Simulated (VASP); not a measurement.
Set up this calculation in VASP 6.6.1, as the native input.

* Task: relaxation of cell and atoms
* Functional: LDA
* Potentials or basis: VASP PAW LDA potentials, release 64 (Li_sv, F)
* Cutoff: 750 eV
* k mesh: 10 × 10 × 10
* Occupations: gaussian, width 0.02 eV
* Spin: no spin polarisation
* Dipole correction: no
* Further INCAR settings: ALGO = Normal; EDIFF = 1e-07; IBRION = 2; EDIFFG = -0.005; NSW = 70; ISIF = 3

The structure of LiF lies in POSCAR:

```
LiF
1.0
    0.0000000000      2.0335339348      2.0335339348
    2.0335339348      0.0000000000      2.0335339348
    2.0335339348      2.0335339348      0.0000000000
Li F
1 1
Direct
    0.0000000000      0.0000000000      0.0000000000
    0.5000000000      0.5000000000      0.5000000000
```

The input as run:

INCAR

```
SYSTEM = LiF
ALGO = Normal ; EDIFF = 1E-7
EDIFFG = -0.005 ; ENCUT = 750
GGA_COMPAT = .FALSE. ; IBRION = 2
ISIF = 3 ; ISMEAR = 0
LASPH = .TRUE. ; LCHARG = .FALSE.
LREAL = .FALSE. ; LWAVE = .FALSE.
NELM = 120 ; NELMIN = 4
NSW = 70 ; PREC = Accurate
SIGMA = 0.02
```

KPOINTS

```
k-points
0
G
  10 10 10
  0 0 0
```

Potentials or basis: VASP PAW LDA potentials, release 64 (Li_sv, F).

Run with:

```sh
$ cat potpaw_LDA.64/Li_sv/POTCAR potpaw_LDA.64/F/POTCAR > POTCAR
$ mpirun -np 1 vasp_std > vasp.out
```

It gave:

```json
{
 "Relaxed volume": "7.44 Å³/atom",
 "Relaxed cell": "a = 2.761 Å, b = 2.761 Å, c = 2.761 Å, α = 60.00°, β = 60.00°, γ = 60.00°",
 "Space group after relaxing (to 0.1 Å)": "Fm-3m (No. 225)",
 "Energy gained by relaxing": "28.4 meV/atom",
 "Ionic steps": "4",
 "Pressure after relaxing": "0.0 GPa",
 "Band gap on the k mesh": "9.71 eV"
}
```

It took 48 s on 1 thread of Intel Xeon 8481C (shared host), peak memory 0.14 GiB.
